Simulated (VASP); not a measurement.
Sn3PbS4, 8 atoms in the cell. It takes space group Cm (No. 8, monoclinic). The conventional cell has a = 12.451 Å, b = 8.283 Å, c = 4.201 Å, α = 90.00°, β = 107.05°, γ = 90.00°. Sn (site symmetry 1) has 5 S at 2.59 to 3.19 Å within 3.4 Å. Sn (site symmetry m) has 5 S at 2.62 to 3.00 Å within 3.5 Å. Within 3.8 Å of Pb (site symmetry m) lie 6 S at 2.74 to 3.76 Å and 2 Sn at 3.69 Å. Within 3.4 Å of S (site symmetry 1) lie 3 Sn at 2.59 to 3.00 Å and 2 Pb at 2.97 to 3.03 Å. S (site symmetry m) has 5 Sn at 2.62 to 3.19 Å within 3.5 Å. S (site symmetry m) has 4 Sn at 2.74 to 3.15 Å and 1 Pb at 2.74 Å within 3.6 Å. 

```yaml
Program: VASP 6.6.1
Task: single point
Functional: PBE
Potentials_or_basis: VASP PAW PBE potentials, release 64 (Sn_d, Pb_d, S)
Cutoff: 400 eV
k_mesh: 4 × 4 × 8
Occupations: gaussian, width 0.02 eV
Spin: no spin polarisation
Dipole_correction: no
k_mesh_for_the_DOS: 6 × 6 × 12
Occupations_for_the_DOS: tetrahedron
Further_INCAR_settings: ALGO = Normal; EDIFF = 1e-06; NBANDS = 50
```

Potentials or basis: VASP PAW PBE potentials, release 64 (Sn_d, Pb_d, S).

Command:

```console
$ cat potpaw_PBE.64/Sn_d/POTCAR potpaw_PBE.64/Pb_d/POTCAR potpaw_PBE.64/S/POTCAR > POTCAR
$ cp INCAR.step1 INCAR
$ cp KPOINTS.step1 KPOINTS
$ mpirun -np 1 vasp_std > vasp.out
$ cp INCAR.step2 INCAR
$ cp KPOINTS.step2 KPOINTS
$ mpirun -np 1 vasp_std > vasp.out
```

Hardware: 1 thread of AMD EPYC 9755 128-Core Processor, on a shared host.

How long does it take, and how much memory?

It took 21 min on 1 thread of AMD EPYC 9755 128-Core Processor, with other jobs on the host, peak memory 0.73 GiB. Counts: k points 131.
